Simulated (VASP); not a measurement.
## Nb: single point with r2SCAN

The system is Nb.

```
Nb
1.0
     0.00000    2.14672    2.08327
     2.14672    0.00000    2.08327
     2.14672    2.14672    0.00000
Nb
1
Direct
  0.00000 0.00000 0.00000
```

This cell differs from its parent crystal: strain +0.015 along x and y, -0.015 along z.

```json
{"Program": "VASP 6.6.1", "Task": "single point", "Functional": "r2SCAN", "Potentials or basis": "VASP PAW PBE potentials, release 64 (Nb_sv)", "Cutoff": "520 eV", "k mesh": "20 × 20 × 20", "Occupations": "gaussian, width 0.15 eV", "Spin": "no spin polarisation"}
```

```json
{"Pressure": "-4.7 GPa", "Band gap on the k mesh": "zero (an odd number of electrons rules out a gap without spin polarisation)"}
```

Stress tensor (GPa, compression positive):
```
-2.19  0.00  0.00
 0.00 -2.19  0.00
 0.00  0.00 -9.72
```

Levels at points of the mesh, in eV from the Fermi level:
| k point | band 3 | band 4 | band 5 | band 6 | band 7 | band 8 | band 9 | band 10 |
| --- | --- | --- | --- | --- | --- | --- | --- | --- |
| (0.00, 0.00, 0.00) | -31.33 | -31.32 | -6.54 | 0.04 | 0.04 | 0.42 | 2.65 | 3.13 |
| (0.50, 0.00, 0.00) | -31.50 | -31.45 | -3.96 | -0.18 | 0.25 | 1.18 | 4.68 | 4.87 |
| (0.50, 0.50, 0.00) | -31.78 | -31.78 | -4.09 | -3.43 | 3.88 | 4.80 | 5.28 | 5.28 |
| (0.50, 0.00, 0.50) | -31.76 | -31.69 | -4.10 | -3.38 | 3.32 | 4.83 | 5.13 | 5.43 |

Run time: 2.1 min on 1 thread of Intel(R) Xeon(R) 6975P-C (Granite Rapids) (shared host), peak memory 0.26 GiB.

Caveat: the cell differs from its parent crystal (strain +0.015 along x and y, -0.015 along z); the stress differs along the axes, from -10 to -2 GPa; the PAW data sets were made with another functional, which shifts forces and pressure a little.
